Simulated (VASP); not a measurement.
Input of a VASP 6.6.1 run:

INCAR

```
PREC = Accurate ; ENCUT = 600
EDIFF = 1E-6 ; ISMEAR = -1
SIGMA = 0.05 ; LREAL = F
LASPH = T ; NELM = 80
ALGO = Normal ; ISIF = 3
LWAVE = F ; LCHARG = F
GGA = PE ; IBRION = 2
NSW = 32 ; EDIFFG = -0.005
PSTRESS = 86.0
```

Contents of KPOINTS:

```
regular mesh
0
Gamma
  8 8 11
```

The input POSCAR:

```
Se
1.0
    4.9513493703      0.0000000000      0.0000000000
   -2.4756746851      4.2879943377      0.0000000000
    0.0000000000      0.0000000000      2.6620219323
Se
3
Direct
    0.0000000000      0.0000000000      0.0000000000
    0.3333333333      0.6666666667      0.5000000000
    0.6666666667      0.3333333333      0.5000000000
```

Potentials or basis: VASP PAW PBE potentials, release 64 (Se).

The run is started by

```sh
$ cat potpaw_PBE.64/Se/POTCAR > POTCAR
$ mpirun -np 1 vasp_std > vasp.out
```

Question: Predict the space group after relaxing (to 0.1 Å).

Answer: P6/mmm (No. 191).

Question: What does it give for the relaxed volume?

Answer: 18.85 Å³/atom.

The path:
```
step  energy change (eV)  largest force (eV/Å)  pressure (GPa)  volume (Å³)
   1              0.0000                0.0000            8.64        56.52
   2             -0.0019                0.0000            8.58        56.55
   3             -0.0011                0.0000            8.61        56.54
```

Caveat: the cell is relaxed towards a set pressure, so the run minimises the enthalpy, not the energy.

Timing: the PBE cell relaxation behind this (3 atoms in its input) took 55 s on one MPI rank of Intel Xeon Platinum 8259CL (Skylake/Cascade Lake). The host was shared with other jobs.
